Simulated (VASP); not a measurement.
# Ge2SbO (P6_3/mmc) in VASP: a series of runs

Ge2SbO is run at these levels: PBE; tasks: single point, relaxation of cell and atoms.

All numbers are computed with VASP 6.6.1; they aren't measurements. Logs are shortened: lines on timing, memory, paths and dates and some standing lists are left out, and cuts for length are marked.

**1. The cell of the first run**

It takes space group P6_3/mmc (No. 194, hexagonal). Conventional cell: a = 3.121 Å, b = 3.121 Å, c = 18.141 Å, α = 90.00°, β = 90.00°, γ = 120.00°. Within 3.1 Å of Ge (site symmetry 3m) lie 3 O at 2.36 Å and 1 Sb at 3.01 Å. Within 4.0 Å of Sb (site symmetry -6m2) lie 2 Ge at 3.01 Å and 6 Sb at 3.12 Å. O (site symmetry -3m) has 6 Ge at 2.36 Å within 3.1 Å.

**2. Single point, PBE**

Input file INCAR:

```
PREC = Accurate
ENCUT = 520
EDIFF = 1E-7
ISMEAR = 0
SIGMA = 0.1
LREAL = False
LASPH = True
NELM = 100
ALGO = Normal
ISIF = 2
LWAVE = False
LCHARG = True
GGA = PE
LELF = True
LVHAR = True
NBANDS = 49
```

Input file KPOINTS:

```
regular mesh
0
Gamma
  6 6 2
```

Input file POSCAR:

```
Ge2SbO
1.0
    3.1210475052     -0.0000000025      0.0000000000
   -1.5605237504      2.7029064271      0.0000000000
    0.0000000000      0.0000000000     18.1407563509
Ge Sb O
4 2 2
Direct
    0.3333333333      0.6666666667      0.0840980710
    0.6666666667      0.3333333333      0.5840980710
    0.3333333333      0.6666666667      0.4159019290
    0.6666666667      0.3333333333      0.9159019290
    0.3333333333      0.6666666667      0.2500000000
    0.6666666667      0.3333333333      0.7500000000
    0.0000000000      0.0000000000      0.0000000000
    0.0000000000      0.0000000000      0.5000000000
```

Potentials or basis: VASP PAW PBE potentials, release 64 (Ge_d, Sb, O).

Run with:

```bash
$ cat potpaw_PBE.64/Ge_d/POTCAR potpaw_PBE.64/Sb/POTCAR potpaw_PBE.64/O/POTCAR > POTCAR
$ mpirun -np 1 vasp_std > vasp.out
```

OUTCAR:

```text
PREC = Accurate
   ENCUT = 520
   EDIFF = 1E-7
   ISMEAR = 0
   LREAL = False
   LASPH = True
   NELM = 100
   ISIF = 2
   GGA = PE

 ion  position               nearest neighbor table
   1  0.333  0.667  0.084-   7 2.36   7 2.36   7 2.36   5 3.01
   2  0.667  0.333  0.584-   8 2.36   8 2.36   8 2.36   6 3.01
   3  0.333  0.667  0.416-   8 2.36   8 2.36   8 2.36   5 3.01
   4  0.667  0.333  0.916-   7 2.36   7 2.36   7 2.36   6 3.01
   5  0.333  0.667  0.250-   1 3.01   3 3.01
   6  0.667  0.333  0.750-   2 3.01   4 3.01
   7  0.000  0.000  0.000-   1 2.36   4 2.36   1 2.36   4 2.36   4 2.36   1 2.36
   8  0.000  0.000  0.500-   2 2.36   3 2.36   3 2.36   2 2.36   2 2.36   3 2.36

  LATTYP: Found a hexagonal cell.
 ALAT       =     3.1210475052
 C/A-ratio  =     5.8123935380

  Lattice vectors:

 A1 = (   3.1210475052,  -0.0000000025,   0.0000000000)
 A2 = (  -1.5605237504,   2.7029064271,   0.0000000000)
 A3 = (   0.0000000000,   0.0000000000,  18.1407563509)

Analysis of symmetry for initial positions (statically):
=====================================================================
 Subroutine PRICEL returns:
 Original cell was already a primitive cell.

 Routine SETGRP: Setting up the symmetry group for a
 hexagonal supercell.

 Subroutine GETGRP returns: Found 24 space group operations
 (whereof 12 operations were pure point group operations)
 out of a pool of 24 trial point group operations.

The static configuration has the point symmetry D_3d.
 The point group associated with its full space group is D_6h.

Analysis of symmetry for dynamics (positions and initial velocities):
=====================================================================
 Subroutine PRICEL returns:
 Original cell was already a primitive cell.

 Routine SETGRP: Setting up the symmetry group for a
 hexagonal supercell.

 Subroutine GETGRP returns: Found 24 space group operations
 (whereof 12 operations were pure point group operations)
 out of a pool of 24 trial point group operations.

The dynamic configuration has the point symmetry D_3d.
 The point group associated with its full space group is D_6h.

 Subroutine INISYM returns: Found 24 space group operations
 (whereof 12 operations are pure point group operations),
 and found     1 'primitive' translations

[... 97 lines left out ...]
   EDIFFG = 0.1E-05   stopping-criterion for IOM
   NSW    =      0    number of steps for IOM
   IBRION =     -1    ionic relax: 0-MD 1-quasi-New 2-CG
   NFREE  =      0    steps in history (QN), initial steepest desc. (CG)
   ISIF   =      2    stress and relaxation
   ISYM   =      2    0-nonsym 1-usesym 2-fastsym
   POTIM  = 0.5000    time-step for ionic-motion
   TEBEG  =    0.0;   TEEND  =   0.0 temperature during run
   PSTRESS=    0.0 pullay stress
   NELECT =      78.0000    total number of electrons
   NUPDOWN=      -1.0000    fix difference up-down
   EMIN   =  10.00;   EMAX   =-10.00  energy-range for DOS
   EFERMI =   0.00;   METHOD = LEGACY
   ISMEAR =     0;   SIGMA  =   0.10  broadening in eV -4-tet -1-fermi 0-gaus
   EFERMI_NEDOS =   21; number of points for ismear=-14 and -15
   IALGO  =     38    algorithm
   IMIX   =      4    mixing-type and parameters
     AMIX     =   0.40;   BMIX     =  1.00
     AMIX_MAG =   1.60;   BMIX_MAG =  1.00
  volume/ion in A,a.u.               =      19.13       129.09
  Fermi-wavevector in a.u.,A,eV,Ry     =   1.307708  2.471210 23.267325  1.710100
  Thomas-Fermi vector in A             =   2.438424
   LORBIT       =      0    0 simple, 1 ext, 2 COOP (PROOUT), +10 PAW based schemes
   GGA     = PE    functional components
   LHFCALC =     F    Hartree Fock is set to
   AEXX    =    0.0000 exact exchange contribution
   IVDW    =     0    specifies the selected vdW correction
   LEPSILON=     F    determine dielectric tensor
   LRPA    =     F    only Hartree local field effects (RPA)
 non-spin polarized calculation
 Gauss-broadening in eV      SIGMA  =   0.10
  energy-cutoff  :      520.00
  volume of cell :      153.03
 maximum number of plane-waves:      4148
 NGX is ok and might be reduce to    24
   NGX = 11   NGY = 11   NGZ = 67

 number of electron      77.9999918 magnetization

 Free energy of the ion-electron system (eV)
  ---------------------------------------------------
  ext. energy  EPLUGINS =         0.00000000
  ---------------------------------------------------
  free energy    TOTEN  =       -36.02566309 eV

  energy without entropy =      -35.97639456  energy(sigma->0) =      -36.00102882

 E-fermi :   6.5383     XC(G=0): -10.5910

 val. band max:        6.5332366209   @ k =   0.3333   0.1667   0.0000
 cond. band min:       6.5916567972   @ k =   0.3333   0.1667   0.5000
 fundamental gap:      0.0584201763
 Fermi energy:         6.5382791589

 k-point     1 :       0.0000    0.0000    0.0000
  band No.  band energies     occupation
      1     -18.5255      2.00000
      2     -18.5255      2.00000
      3     -18.5202      2.00000
      4     -18.5202      2.00000
      5     -18.4861      2.00000
      6     -18.4861      2.00000
[... 717 lines left out ...]
     48       8.2467      0.00000
     49      10.6382      0.00000

------------------------ aborting loop because EDIFF is reached ----------------------------------------

  FORCE on cell =-STRESS in cart. coord.  units (eV):
  Direction    XX          YY          ZZ          XY          YZ          ZX
  --------------------------------------------------------------------------------------
  -------------------------------------------------------------------------------------
  Total        0.0315427      0.0315427      0.2570693      0.0000000      0.0000000     -0.0000000
  in kB        0.3302352      0.3302352      2.6913735      0.0000000      0.0000000     -0.0000000
  external PRESSURE =       1.1172813 kB  Pullay stress =       0.0000000 kB

 VOLUME and BASIS-vectors are now :
 -----------------------------------------------------------------------------
  energy-cutoff  :      520.00
  volume of cell :      153.03
      direct lattice vectors                 reciprocal lattice vectors
     3.121047505 -0.000000003  0.000000000     0.320405248  0.184986056  0.000000000
    -1.560523750  2.702906427  0.000000000     0.000000000  0.369972112  0.000000000
     0.000000000  0.000000000 18.140756351     0.000000000  0.000000000  0.055124493

 POSITION                                       TOTAL-FORCE (eV/Angst)
 -----------------------------------------------------------------------------------
      0.00000      1.80194      1.52560        -0.000000      0.000000      0.029939
      1.56052      0.90097     10.59598         0.000000     -0.000000      0.029939
      0.00000      1.80194      7.54478        -0.000000      0.000000     -0.029939
      1.56052      0.90097     16.61515        -0.000000     -0.000000     -0.029939
      0.00000      1.80194      4.53519        -0.000000     -0.000000      0.000000
      1.56052      0.90097     13.60557        -0.000000     -0.000000      0.000000
      0.00000      0.00000      0.00000         0.000000     -0.000000      0.000000
      0.00000      0.00000      9.07038        -0.000000     -0.000000      0.000000
 -----------------------------------------------------------------------------------
    total drift:                               -0.000000      0.000000      0.000000

  FREE ENERGIE OF THE ION-ELECTRON SYSTEM (eV)
  ---------------------------------------------------
  free  energy   TOTEN  =       -36.0256630850 eV

  energy  without entropy=      -35.9763945551  energy(sigma->0) =      -36.00102882
```

stdout:

```text
POSCAR found type information on POSCAR GeSbO
 POSCAR found :  3 types and       8 ions
 scaLAPACK will be used
 LDA part: xc-table for (Slater+PW92), standard interpolation
 POSCAR, INCAR and KPOINTS ok, starting setup
 FFT: planning ... GRIDC
 FFT: planning ... GRID_SOFT
 FFT: planning ... GRID
 WAVECAR not read
 entering main loop
```

Wall time 88 s (1 thread of Intel Xeon 6975P-C (Granite Rapids), shared host); peak memory 0.31 GiB.

Results:

| Property | Result |
| --- | --- |
| Free energy | -36.0257 eV |
| Pressure | 0.1 GPa |
| Largest force | 0.030 eV/Å |
| Band gap on the k mesh | zero (band 39 reaches 10.86 eV, above the bottom of band 40 at 5.62 eV) |

Forces on the atoms (eV/Å):
```
Ge   0.000  0.000  0.030
Ge   0.000  0.000  0.030
Ge   0.000  0.000 -0.030
Ge   0.000  0.000 -0.030
Sb   0.000  0.000  0.000
Sb   0.000  0.000  0.000
O    0.000  0.000  0.000
O    0.000  0.000  0.000
```

Caveat: the k points lie up to 0.39 Å⁻¹ apart; spin-orbit coupling is left out, which moves the levels of the heavy elements.

**3. Single point, PBE**

This run uses another cell than the first one, of 19.93 Å³/atom, 1.042 times its volume.

Input file INCAR:

```
SYSTEM = Ge2SbO
  PREC = Accurate
  ENCUT = 520
  EDIFF = 1E-6
  ISMEAR = 0
  SIGMA = 0.1
  LREAL = .FALSE.
  LASPH = .TRUE.
  NELM = 60
  ALGO = Normal
  ISIF = 2
  LWAVE = .FALSE.
  LCHARG = .FALSE.
  GGA = PE
  NBANDS = 49
```

Input file KPOINTS:

```
Automatic mesh
0
G
  6 6 2
  0 0 0
```

Input file POSCAR:

```
Ge2SbO
1.0
    3.6348410100      0.0000000000      0.0000000000
   -1.8174205000      3.1478646500      0.0000000000
    0.0000000000      0.0000000000     13.9331492600
Ge Sb O
4 2 2
Direct
    0.3333333300      0.6666666700      0.0881000000
    0.6666666700      0.3333333300      0.5881000000
    0.3333333300      0.6666666700      0.4119000000
    0.6666666700      0.3333333300      0.9119000000
    0.3333333300      0.6666666700      0.2500000000
    0.6666666700      0.3333333300      0.7500000000
    0.0000000000      0.0000000000      0.0000000000
    0.0000000000      0.0000000000      0.5000000000
```

Potentials or basis: VASP PAW PBE potentials, release 64 (Ge_d, Sb, O).

Run with:

```bash
$ cat potpaw_PBE.64/Ge_d/POTCAR potpaw_PBE.64/Sb/POTCAR potpaw_PBE.64/O/POTCAR > POTCAR
$ mpirun -np 1 vasp_std > vasp.out
```

Run time: 64 s. Hardware: 1 thread of Intel Xeon 6975P-C (Granite Rapids), shared host; peak memory 0.31 GiB.

Results (log left out):

- Free energy: -29.8294 eV
- Pressure: 15.2 GPa
- Largest force: 5.539 eV/Å
- Band gap on the k mesh: zero (band 39 reaches 7.45 eV, above the bottom of band 40 at 5.62 eV)

Forces on the atoms (eV/Å):
```
Ge   0.000  0.000 -5.539
Ge   0.000  0.000 -5.539
Ge   0.000  0.000  5.539
Ge   0.000  0.000  5.539
Sb   0.000  0.000  0.000
Sb   0.000  0.000  0.000
O    0.000  0.000  0.000
O    0.000  0.000  0.000
```

Stress tensor (GPa, compression positive):
```
-2.10  0.00  0.00
 0.00 -2.10  0.00
 0.00  0.00 49.75
```

Levels at points of the mesh, in eV from the Fermi level:
```tsv
k point	band 36	band 37	band 38	band 39	band 40	band 41	band 42	band 43
(0.00, 0.00, 0.00)	0.85	0.85	1.24	1.39	1.39	1.55	2.37	2.37
(0.50, 0.00, 0.00)	-2.23	-0.92	-0.57	-0.37	0.01	0.26	0.43	1.38
(0.00, 0.00, 0.50)	-0.51	1.05	1.05	1.05	1.05	3.08	3.08	3.08
(0.50, 0.00, 0.50)	-2.91	-1.00	-1.00	-0.20	-0.20	0.61	0.61	2.07
```

Caveat: spin-orbit coupling is left out, which moves the levels of the heavy elements; forces of over 1 eV/Å act on the atoms, so gaps and moduli don't describe the material at rest.

(Continued in part 2 of 2.)
